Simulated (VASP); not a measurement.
# Si10NO24 (a cell with a defect) in VASP: electric field gradients with PBE

Aim: the electric field gradients of Si10NO24 (a cell with a defect) with PBE.

Program: VASP 6.6.1. These are calculated values, not measurements. Logs are shortened: lines on timing, memory, paths and dates and some standing lists are left out, and cuts for length are marked.

### Step 1. The cell of the first run

The cell holds a defect, 35 atoms: a = 7.454 Å, b = 7.454 Å, c = 10.042 Å, α = 70.32°, β = 70.32°, γ = 71.37°.

### Step 2. Electric field gradients, PBE, collinear spin

Contents of INCAR:

```
SYSTEM = Si10NO24
ALGO     = Normal         ! electronic algorithm
EDIFF    = 1E-8           ! SCF threshold, eV
ENCUT    = 520            ! plane-wave cutoff, eV
GGA      = PE             ! functional
GGA_COMPAT= .False.      
ISIF     = 2              ! what is computed and relaxed
ISMEAR   = 0              ! smearing method
ISPIN    = 2              ! spin polarisation
LASPH    = .True.         ! aspherical terms in the spheres
LCHARG   = .False.        ! write CHGCAR
LEFG     = .True.       
LORBIT   = 11             ! projections on sites
LREAL    = .False.        ! projectors in reciprocal space
LWAVE    = .False.        ! write WAVECAR
MAGMOM   = 0 0 0 -0.01 0 0 0 0 0 0 -0.12 -0.04 0 0 0 0 0.04 0.29 0 0 -0.06 0 -0.08 0 0.04 0 0.39 0 0 0 0.01 0.31 0 0.01 0 ! initial moments
NBANDS   = 122            ! bands
NELECT   = 191.0        
NELM     = 200            ! most SCF steps
NUPDOWN  = 1.0            ! fixed moment
PREC     = Accurate       ! precision mode
SIGMA    = 0.01           ! smearing width, eV
```

Contents of KPOINTS:

```
Automatic mesh
0
Gamma
  1 1 1
  0.25 0.25 0.25
```

Contents of POSCAR:

```
Si10NO24
1.0
   -2.5104095144      4.3481568267      5.5092742089
    5.0208190287      0.0000000000      5.5092742089
    5.0208190287      8.6963136534      0.0000000000
Si N O
10 1 24
Direct
    0.4049040000      0.9284293300      0.0357853300
    0.0000000000      0.0000000000      0.2617626700
    0.5000000000      0.5000000000      0.0117626700
    0.0950960000      0.5715706700      0.4524520000
    0.5950960000      0.0715706700      0.2024520000
    0.4049040000      0.9284293300      0.5357853300
    0.9049040000      0.4284293300      0.7857853300
    0.0000000000      0.0000000000      0.7617626700
    0.0950960000      0.5715706700      0.9524520000
    0.5950960000      0.0715706700      0.7024520000
    0.9049040000      0.4284293300      0.2857853300
    0.0622038000      0.4766467000      0.3409667000
    0.5622038000      0.9766467000      0.0909667000
    0.0640233200      0.8081605100      0.3886982900
    0.5640233200      0.3081605100      0.1386982900
    0.1820486300      0.0234685400      0.1161971300
    0.6820486300      0.5234685400      0.3661971300
    0.3179513700      0.4765314600      0.4689557200
    0.8179513700      0.9765314600      0.2189557200
    0.4359766800      0.6918394900      0.0747902100
    0.9359766800      0.1918394900      0.3247902100
    0.4377962000      0.0233533000      0.3603919500
    0.9377962000      0.5233533000      0.1103919500
    0.0622038000      0.4766467000      0.8409667000
    0.5622038000      0.9766467000      0.5909667000
    0.0640233200      0.8081605100      0.8886982900
    0.5640233200      0.3081605100      0.6386982900
    0.1820486300      0.0234685400      0.6161971300
    0.6820486300      0.5234685400      0.8661971300
    0.3179513700      0.4765314600      0.9689557200
    0.8179513700      0.9765314600      0.7189557200
    0.4359766800      0.6918394900      0.5747902100
    0.9359766800      0.1918394900      0.8247902100
    0.4377962000      0.0233533000      0.8603919500
    0.9377962000      0.5233533000      0.6103919500
```

Potentials or basis: VASP PAW PBE potentials, release 64 (Si, N, O).

Launch:

```console
> cat potpaw_PBE.64/Si/POTCAR potpaw_PBE.64/N/POTCAR potpaw_PBE.64/O/POTCAR > POTCAR
> mpirun -np 1 vasp_std > vasp.out
```

OUTCAR:

```text
SYSTEM = Si10NO24
   EDIFF = 1E-8
   ENCUT = 520
   GGA = PE
   ISIF = 2
   ISMEAR = 0
   ISPIN = 2
   LASPH = .True.
   LORBIT = 11
   LREAL = .False.
   NELECT = 191.0
   NELM = 200
   NUPDOWN = 1.0
   PREC = Accurate

 ion  position               nearest neighbor table
   1  0.405  0.928  0.036-  34 1.63  16 1.63  20 1.63  13 1.63   3 3.12  10 3.12   2 3.12   5 3.12

   2  0.000  0.000  0.262-  14 1.63  21 1.63  19 1.63  16 1.63   4 3.12   5 3.12   1 3.12
   3  0.500  0.500  0.012-  15 1.63  20 1.63  30 1.63  29 1.63   1 3.12   5 3.12   9 3.12   7 3.12

   4  0.095  0.572  0.452-  12 1.63  18 1.63  14 1.63  35 1.63   2 3.12   7 3.12
   5  0.595  0.072  0.202-  13 1.63  19 1.63  15 1.63  22 1.63   3 3.12   6 3.12   2 3.12   1 3.12

   6  0.405  0.928  0.536-  22 1.63  28 1.63  32 1.63  25 1.63   5 3.12   8 3.12  10 3.12
   7  0.905  0.428  0.786-  35 1.63  29 1.63  33 1.63  24 1.63   8 3.12   4 3.12   3 3.12   9 3.12

   8  0.000  0.000  0.762-  26 1.63  33 1.63  31 1.63  28 1.63   7 3.12   9 3.12  10 3.12   6 3.12

   9  0.095  0.572  0.952-  24 1.63  30 1.63  26 1.63  23 1.63   8 3.12   3 3.12   7 3.12
  10  0.595  0.072  0.702-  25 1.63  31 1.63  27 1.63  34 1.63   1 3.12   8 3.12   6 3.12
  11  0.905  0.428  0.286-  23 1.63  17 1.63  21 1.63  12 1.63
  12  0.062  0.477  0.341-   4 1.63  11 1.63
  13  0.562  0.977  0.091-   5 1.63   1 1.63
  14  0.064  0.808  0.389-   2 1.63   4 1.63
  15  0.564  0.308  0.139-   3 1.63   5 1.63
  16  0.182  0.023  0.116-   1 1.63   2 1.63
  17  0.682  0.523  0.366-  11 1.63
  18  0.318  0.477  0.469-   4 1.63
  19  0.818  0.977  0.219-   5 1.63   2 1.63
  20  0.436  0.692  0.075-   3 1.63   1 1.63
  21  0.936  0.192  0.325-   2 1.63  11 1.63
  22  0.438  0.023  0.360-   6 1.63   5 1.63
  23  0.938  0.523  0.110-  11 1.63   9 1.63
  24  0.062  0.477  0.841-   9 1.63   7 1.63
  25  0.562  0.977  0.591-  10 1.63   6 1.63
  26  0.064  0.808  0.889-   8 1.63   9 1.63
  27  0.564  0.308  0.639-  10 1.63
  28  0.182  0.023  0.616-   6 1.63   8 1.63
  29  0.682  0.523  0.866-   7 1.63   3 1.63
  30  0.318  0.477  0.969-   9 1.63   3 1.63
  31  0.818  0.977  0.719-  10 1.63   8 1.63
  32  0.436  0.692  0.575-   6 1.63
  33  0.936  0.192  0.825-   8 1.63   7 1.63
  34  0.438  0.023  0.860-   1 1.63  10 1.63
  35  0.938  0.523  0.610-   7 1.63   4 1.63

  LATTYP: Found a base centered monoclinic cell.
 ALAT       =    12.1085520585
 B/A-ratio  =     0.7181959999
 C/A-ratio  =     0.8293013078
 COS(beta)  =    -0.4146506539

  Lattice vectors:

 A1 = (   2.5104095144,  -4.3481568267,  -5.5092742089)
 A2 = (  -5.0208190287,   0.0000000000,  -5.5092742089)
 A3 = (   5.0208190287,   8.6963136534,   0.0000000000)

Analysis of symmetry for initial positions (statically):
=====================================================================
 Subroutine PRICEL returns:
 Original cell was already a primitive cell.

 Routine SETGRP: Setting up the symmetry group for a
 base centered monoclinic supercell.

 Subroutine GETGRP returns: Found  1 space group operations
 (whereof  1 operations were pure point group operations)
 out of a pool of  4 trial point group operations.

The static configuration has the point symmetry C_1 .

Analysis of symmetry for dynamics (positions and initial velocities):
=====================================================================
 Subroutine PRICEL returns:
 Original cell was already a primitive cell.

 Routine SETGRP: Setting up the symmetry group for a
 base centered monoclinic supercell.

 Subroutine GETGRP returns: Found  1 space group operations
 (whereof  1 operations were pure point group operations)
 out of a pool of  4 trial point group operations.

The dynamic configuration has the point symmetry C_1 .

Analysis of structural, dynamic, and magnetic symmetry:
=====================================================================
 Subroutine PRICEL returns:
 Original cell was already a primitive cell.

 Routine SETGRP: Setting up the symmetry group for a
 base centered monoclinic supercell.

[... 191 lines left out ...]
  free energy    TOTEN  =      -250.16092162 eV

  energy without entropy =     -250.16092162  energy(sigma->0) =     -250.16092162

 E-fermi :   2.1812     XC(G=0):  -8.8116

 val. band max:        2.0683782321   @ k =   0.2500   0.2500   0.2500
 cond. band min:       2.3497996921   @ k =   0.2500   0.2500   0.2500
 fundamental gap:      0.2814214600
 Fermi energy:         1.9603522674

 spin component 1

 k-point     1 :       0.2500    0.2500    0.2500
  band No.  band energies     occupation
      1     -19.7351      1.00000
      2     -19.4061      1.00000
      3     -19.2026      1.00000
      4     -19.1184      1.00000
      5     -18.9808      1.00000
      6     -18.8461      1.00000
[... 99 lines left out ...]
    106       8.5525      0.00000
    107       8.6315      0.00000
 Fermi energy:         2.1811682978

 spin component 2

 k-point     1 :       0.2500    0.2500    0.2500
  band No.  band energies     occupation
      1     -19.7474      1.00000
      2     -19.4291      1.00000
      3     -19.2920      1.00000
      4     -19.1175      1.00000
      5     -18.9840      1.00000
      6     -18.8753      1.00000
[... 99 lines left out ...]
    106       8.5655      0.00000
    107       8.6322      0.00000
 [bands above 107 left out]

------------------------ aborting loop because EDIFF is reached ----------------------------------------

  FORCE on cell =-STRESS in cart. coord.  units (eV):
  Direction    XX          YY          ZZ          XY          YZ          ZX
  --------------------------------------------------------------------------------------
  -------------------------------------------------------------------------------------
  Total       10.7604231     14.2545542     12.4079734      1.1497177     -1.5474451      1.3083969
  in kB       35.8348660     47.4711852     41.3216151      3.8288438     -5.1533743      4.3572847
  external PRESSURE =      41.5425554 kB  Pullay stress =       0.0000000 kB

 VOLUME and BASIS-vectors are now :
 -----------------------------------------------------------------------------
  energy-cutoff  :      520.00
  volume of cell :      481.10
      direct lattice vectors                 reciprocal lattice vectors
    -2.510409514  4.348156827  5.509274209    -0.099585346  0.057495626  0.090756056
     5.020819029  0.000000000  5.509274209     0.099585346 -0.057495626  0.090756056
     5.020819029  8.696313653  0.000000000     0.049792673  0.086243439 -0.045378028

 POSITION                                       TOTAL-FORCE (eV/Angst)
 -----------------------------------------------------------------------------------
      3.82467      2.07179      7.34570        -0.112648     -0.244207      0.075754
      1.31426      2.27637      0.00000         0.169738      0.282867     -0.022716
      1.31426      2.27637      5.50927         0.022101      0.079747     -0.129610
      4.90270      4.34816      3.67285        -0.390528      2.173808      0.473131
     -0.11812      4.34816      3.67285         0.563913      0.860737     -0.588854
      6.33508      6.41994      7.34570        -1.765882      0.737941     -1.572659
[... 27 lines left out ...]
      3.33808      9.38584      2.54060         0.287310      1.021213     -1.081183
      3.33808      9.38584      8.04987         0.942575      0.659854     -0.741824
 -----------------------------------------------------------------------------------
    total drift:                               -0.000178     -0.001469      0.000118

  FREE ENERGIE OF THE ION-ELECTRON SYSTEM (eV)
  ---------------------------------------------------
  free  energy   TOTEN  =      -250.1609216218 eV

  energy  without entropy=     -250.1609216218  energy(sigma->0) =     -250.16092162

 Electric field gradients (V/A^2)
---------------------------------------------------------------------
 ion       V_xx      V_yy      V_zz      V_xy      V_xz      V_yz
---------------------------------------------------------------------
   1      -2.321     3.305    -0.984    -8.009     1.523     1.519
   2       0.491     2.287    -2.778     8.715    -2.505     2.873
   3      -2.419     4.198    -1.779     6.672    -0.282     0.246
   4      -0.490    -6.114     6.604    14.330    10.358    -7.901
   5       7.497    -5.276    -2.221    -0.891     3.163     1.274
   6      -3.604    13.709   -10.105     1.842   -18.074     9.846
[... 27 lines left out ...]
  34     -16.145    20.924    -4.778    39.305   -42.383   -46.975
  35     -23.030    25.371    -2.340    42.134   -35.602   -59.512
---------------------------------------------------------------------

 Electric field gradients after diagonalization (V/A^2)
 (convention: |V_zz| > |V_xx| > |V_yy|)
----------------------------------------------------------------------
 ion       V_xx      V_yy      V_zz     asymmetry (V_yy - V_xx)/ V_zz
----------------------------------------------------------------------
   1      -8.589    -0.405     8.994       0.910
   2      -9.505    -0.663    10.168       0.870
   3      -6.586    -1.751     8.337       0.580
   4      14.422     8.904   -23.326       0.237
   5      -6.046    -2.408     8.454       0.430
   6      18.760     8.357   -27.117       0.384
[... 27 lines left out ...]
  34     -53.284   -34.832    88.116       0.209
  35     -50.577   -47.208    97.785       0.034
----------------------------------------------------------------------

           NMR quadrupolar parameters

 Cq : quadrupolar parameter    Cq=e*Q*V_zz/h
 eta: asymmetry parameters     (V_yy - V_xx)/ V_zz
 Q  : nuclear electric quadrupole moment in mb (millibarn)
----------------------------------------------------------------------
 ion       Cq(MHz)       eta       Q (mb)
----------------------------------------------------------------------
   1       0.022       0.910       1.000
   2       0.025       0.870       1.000
   3       0.020       0.580       1.000
   4      -0.056       0.237       1.000
   5       0.020       0.430       1.000
   6      -0.066       0.384       1.000
[... 27 lines left out ...]
  34       0.213       0.209       1.000
  35       0.236       0.034       1.000
----------------------------------------------------------------------

 total charge

# of ion       s       p       d       tot
------------------------------------------
    1        0.642   0.987   0.000   1.629
    2        0.647   0.986   0.000   1.633
    3        0.640   0.984   0.000   1.625
    4        0.670   1.006   0.000   1.677
    5        0.640   0.984   0.000   1.624
    6        0.662   1.007   0.000   1.669
[... 27 lines left out ...]
   34        1.553   3.692   0.000   5.244
   35        1.548   3.694   0.000   5.242
--------------------------------------------------
tot         45.294  98.207   0.000 143.501

 magnetization (x)

# of ion       s       p       d       tot
------------------------------------------
    1       -0.000  -0.000   0.000  -0.000
    2       -0.003  -0.004   0.000  -0.007
    3       -0.000   0.000   0.000  -0.000
    4       -0.006  -0.010   0.000  -0.017
    5       -0.000  -0.000   0.000  -0.000
    6       -0.002  -0.002   0.000  -0.004
[... 27 lines left out ...]
   34        0.000   0.005   0.000   0.005
   35       -0.000   0.001   0.000   0.001
--------------------------------------------------
tot         -0.096   0.864   0.000   0.768
```

It took 13 min on 1 thread of Oxide Virtual Turin-like, shared host; peak memory 0.77 GiB.

What came out:

- Free energy: -250.1609 eV
- Largest force: 6.383 eV/Å
- Net moment: 1.00 μB per cell
- Site moments: Si -0.00, -0.01, -0.02 (each value once); N -0.12; O -0.04, -0.00, +0.00, +0.05, +0.29, -0.06, -0.08, +0.04, +0.39, +0.01, +0.31 (each value once) μB
- Largest electric field gradient by atom: Si +9.0, +10.2, +8.3, -23.3, +8.5, -27.1, +9.1, +8.7, +9.6, -27.4; N -50.1; O +234.7, +95.4, +93.7, +95.6, +92.8, +349.7, +85.7, +95.7, +96.4, +206.5, +189.8, +95.2, +86.8, +94.4, +115.8, +94.3, +94.5, +92.7, +79.9, +96.6, +88.1, +97.8 (each value once) V/Å²
- Valence electrons inside the program's atomic spheres: Si 1.63, 1.62, 1.68, 1.67 (each value once); N 3.26; O 5.03, 5.25, 5.24, 4.71, 4.95, 5.04, 5.05, 4.96 (each value once)

Forces in eV/Å, atoms in the order of the input:
```
Si  -0.113 -0.244  0.076
Si   0.170  0.283 -0.023
Si   0.022  0.080 -0.130
Si  -0.391  2.174  0.473
Si   0.564  0.861 -0.589
Si  -1.766  0.738 -1.573
Si  -0.567 -1.078  0.687
Si  -0.606 -0.935  0.355
Si  -0.375  0.439 -0.015
Si   1.126 -2.020  1.923
N    5.759 -0.473 -2.215
O   -2.355 -1.383 -0.668
O   -0.034 -0.200  0.042
O    0.832 -0.971  0.620
O   -0.177 -0.367  0.092
O   -0.417 -0.146  0.172
O   -5.673  0.920  2.776
O    0.264 -1.243 -0.601
O   -0.105 -0.382  0.083
O   -0.073 -0.141  0.028
O    0.953  0.543  0.446
O   -0.179 -0.970  0.924
O    0.269 -0.381 -0.452
O    0.252  0.107 -0.210
O   -0.085  0.286  0.080
O    0.145  0.135  0.012
O   -0.566  0.931 -0.855
O    1.343 -0.079 -0.314
O    0.219  0.262 -0.139
O   -0.086  0.231  0.268
O   -0.608  1.180 -0.026
O    0.861 -0.142  0.715
O    0.169  0.306 -0.140
O    0.287  1.021 -1.081
O    0.943  0.660 -0.742
```

Electric field gradients, principal values (V/Å²):
| atom | least | middle | greatest (by size) |
| --- | --- | --- | --- |
| 1 Si | -0.405 | -8.589 | 8.994 |
| 2 Si | -0.663 | -9.505 | 10.168 |
| 3 Si | -1.751 | -6.586 | 8.337 |
| 4 Si | 8.904 | 14.422 | -23.326 |
| 5 Si | -2.408 | -6.046 | 8.454 |
| 6 Si | 8.357 | 18.760 | -27.117 |
| 7 Si | -0.276 | -8.857 | 9.133 |
| 8 Si | -1.834 | -6.850 | 8.685 |
| 9 Si | -2.258 | -7.331 | 9.589 |
| 10 Si | 7.891 | 19.492 | -27.383 |
| 11 N | 16.788 | 33.313 | -50.101 |
| 12 O | -105.769 | -128.909 | 234.678 |
| 13 O | -37.541 | -57.873 | 95.414 |
| 14 O | -38.105 | -55.585 | 93.690 |
| 15 O | -39.561 | -56.044 | 95.604 |
| 16 O | -38.086 | -54.734 | 92.820 |
| 17 O | -168.214 | -181.462 | 349.677 |
| 18 O | -13.674 | -71.999 | 85.674 |
| 19 O | -40.790 | -54.889 | 95.679 |
| 20 O | -41.661 | -54.743 | 96.404 |
| 21 O | -81.808 | -124.682 | 206.490 |
| 22 O | -34.945 | -60.803 | 95.748 |
| 23 O | -74.414 | -115.416 | 189.829 |
| 24 O | -38.366 | -56.832 | 95.198 |
| 25 O | -42.182 | -44.594 | 86.776 |
| 26 O | -38.518 | -55.906 | 94.424 |
| 27 O | -8.985 | -106.765 | 115.750 |
| 28 O | -40.965 | -53.341 | 94.306 |
| 29 O | -37.080 | -57.370 | 94.450 |
| 30 O | -35.667 | -59.773 | 95.440 |
| 31 O | -37.458 | -55.268 | 92.725 |
| 32 O | -10.504 | -69.360 | 79.864 |
| 33 O | -40.785 | -55.789 | 96.575 |
| 34 O | -34.832 | -53.284 | 88.116 |
| 35 O | -47.208 | -50.577 | 97.785 |

Caveat: the k points lie up to 0.92 Å⁻¹ apart, too coarse for converged energies, forces and pressures; the cell carries a net charge on a neutralising background, which shifts energy and pressure; the cell is charged against a uniform background, so pressure and absolute levels hang on convention; without QUAD_EFG the Cq values of the log hold for a quadrupole moment of 1 mb, not for the nuclei; the total moment is fixed, so each spin has its own Fermi level and the state may be an excited one.
